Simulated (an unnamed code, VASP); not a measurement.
# Ti in VASP and in the unnamed code

Contents of INCAR:

```
  PREC = Accurate
  ENCUT = 520
  EDIFF = 1E-6
  ISMEAR = 0
  SIGMA = 0.1
  LREAL = F
  LASPH = T
  NELM = 60
  ALGO = Fast
  ISIF = 2
  LWAVE = F
  LCHARG = T
  GGA = PE
  LELF = T
  LVHAR = T
  NBANDS = 19
```

The input KPOINTS:

```
Automatic mesh
0
Gamma
  24 24 12
```

The input POSCAR:

```
Ti
1.0
    2.9384580613      0.0000000000      0.0000000000
   -1.4692290307      2.5447793291      0.0000000000
    0.0000000000      0.0000000000      4.6506340136
Ti
2
Direct
    0.3333333333      0.6666666667      0.2500000000
    0.6666666667      0.3333333333      0.7500000000
```

Input for the unnamed code:

```yaml
crystal:
  lattice:
    - [2.9384580613, 0.0, 0.0]
    - [-1.4692290307, 2.5447793291, 0.0]
    - [0.0, 0.0, 4.6506340141]
  atoms:
    - { symbol: Ti, position: [0.3333333333, 0.6666666667, 0.25] }
    - { symbol: Ti, position: [0.6666666667, 0.3333333333, 0.75] }
basis:
  ecutwfc: 420
kpoints:
  mp_grid: { grid: [24, 24, 12] }
hamiltonian:
  xc: pbe
scf:
  occupations: { method: gaussian, width: 0.1 }
output:
  forces: true
  stress: true
  eigenvalues: true
```

Alike in both runs: task single point; functional PBE; k mesh 24 × 24 × 12; occupations gaussian, width 0.1 eV; no spin polarisation.

|  | VASP | unnamed code |
| --- | --- | --- |
| version | VASP 6.6.1 | unnamed code |
| potentials or method | VASP PAW PBE potentials, release 64 (Ti_sv) | scalar-relativistic, plane waves, PAW |
| plane-wave cutoff (eV) | 520 | 420 |
| valence electrons in the cell | 24 | 24 |

```tsv
	VASP	unnamed code	unnamed code less VASP
gap on the k mesh at the Fermi level (eV)	none	none	-
pressure (GPa)	-0.6	0.0	+0.65
```

A gap of «none» marks a metal or a gap that the smearing closes.

Cost of the runs:

- unnamed code: 3.8 s of wall time on 1 thread of an AMD EPYC 9R45 (Zen 5), started by `dft run input.yaml --threads 1 --pin off --max-ram 2560MiB --backend cpu --events-out ev --progress --plain --runs-dir out`.

Each time is that of a single run on a host shared with other jobs, which can slow it. A run may also have computed things that aren't shown. The unnamed code was a development build.
